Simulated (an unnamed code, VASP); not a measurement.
CuNi3: VASP beside the unnamed code

File INCAR:

```
SYSTEM = CuNi3
PREC = Accurate ; ENCUT = 520
EDIFF = 1E-6 ; ISMEAR = -1
SIGMA = 0.05 ; LREAL = .FALSE.
LASPH = .TRUE. ; NELM = 150
ALGO = Normal ; ISIF = 2
LWAVE = .FALSE. ; LCHARG = .FALSE.
ISPIN = 2 ; MAGMOM = 0.6 1 1 1
LORBIT = 11 ; LMAXMIX = 4
GGA = PS ; NBANDS = 32
```

KPOINTS

```
Automatic mesh
0
G
  12 12 4
  0 0 0
```

Contents of POSCAR:

```
CuNi3
1.0
    1.4044520839     -2.0003143438      0.0000000000
    1.4044520839      2.0003143438      0.0000000000
    0.0000000000      0.0000000000      7.9874364454
Cu Ni
1 3
Direct
    0.0000000000      0.0000000000      0.0000000000
    0.5000000000      0.5000000000      0.2546860000
    0.0000000000      0.0000000000      0.5000000000
    0.5000000000      0.5000000000      0.7453140000
```

File input.yaml:

```yaml
crystal:
  lattice:
    - [1.4044520839, -2.0003143438, 0.0]
    - [1.4044520839, 2.0003143438, 0.0]
    - [0.0, 0.0, 7.9874364454]
  atoms:
    - { symbol: Cu, position: [0.0, 0.0, 0.0], spin: 0.6 }
    - { symbol: Ni, position: [0.5, 0.5, 0.254686], spin: 1.0 }
    - { symbol: Ni, position: [0.0, 0.0, 0.5], spin: 1.0 }
    - { symbol: Ni, position: [0.5, 0.5, 0.745314], spin: 1.0 }
kpoints:
  mp_grid: { grid: [12, 12, 4] }
scf:
  occupations: { method: fermi_dirac, width: 0.05 }
hamiltonian:
  xc: pbesol
  pseudopotentials: { kind: all_electron, lapw: { basis_error: 0.001 } }
magnetization:
  spin_polarized: true
output:
  forces: true
  stress: true
  eigenvalues: true
```

Change from the starting cell: volume scaled by 1.02.

Alike in both runs: task single point; functional PBEsol; k mesh 12 × 12 × 4; occupations fermi-dirac, width 0.05 eV; collinear spin.

|  | VASP | unnamed code |
| --- | --- | --- |
| version | VASP 6.6.1 | unnamed code |
| potentials or method | VASP PAW PBE potentials, release 64 (Cu, Ni), cutoff 520 eV | all-electron LAPW, scalar-relativistic |

The unnamed code gave:

| Property | Result |
| --- | --- |
| gap on the k mesh at the Fermi level (eV) | none |
| pressure (GPa) | -9.6 |
| traceless stress, the component that is largest in VASP (GPa) | 0.67 |
| rms of the force components (eV/Å) | 0.017 |
| net moment per atom (μB) | 0.34 |
| size of the moment on the site where the two differ most (μB) | 0.43 |

Estimate VASP's values.

gap on the k mesh at the Fermi level (eV): none; pressure (GPa): -9.3; traceless stress, the component that is largest in VASP (GPa): 0.67; rms of the force components (eV/Å): 0.020; net moment per atom (μB): 0.33; size of the moment on the site where the two differ most (μB): 0.41.

VASP's potentials were made for PBE, not for PBEsol. Site moments also hang on the region over which each program counts them. Atom by atom the forces differ by 0.003 eV/Å (rms over components). A gap of «none» marks a metal or a gap that the smearing closes. The unnamed code ran all-electron here, and VASP with PAW potentials.

Cost of the runs:

|  | VASP | unnamed code |
| --- | --- | --- |
| wall time | not given | 96 s |
| run on | 1 core | 4 threads |
| processor | Intel Xeon 6975P-C (Granite Rapids) | Arm Neoverse V2 |
| launch command | `mpirun -np 1 vasp_std > vasp.out` | `dft run input.yaml --threads 4 --pin off --max-ram 12288MiB --backend cpu --events-out ev --progress --plain --runs-dir out` |

Each run was timed once on a shared host, so it is rough. A time includes anything else that the run computed. The unnamed code was a development build. These times show the scale of the cost.
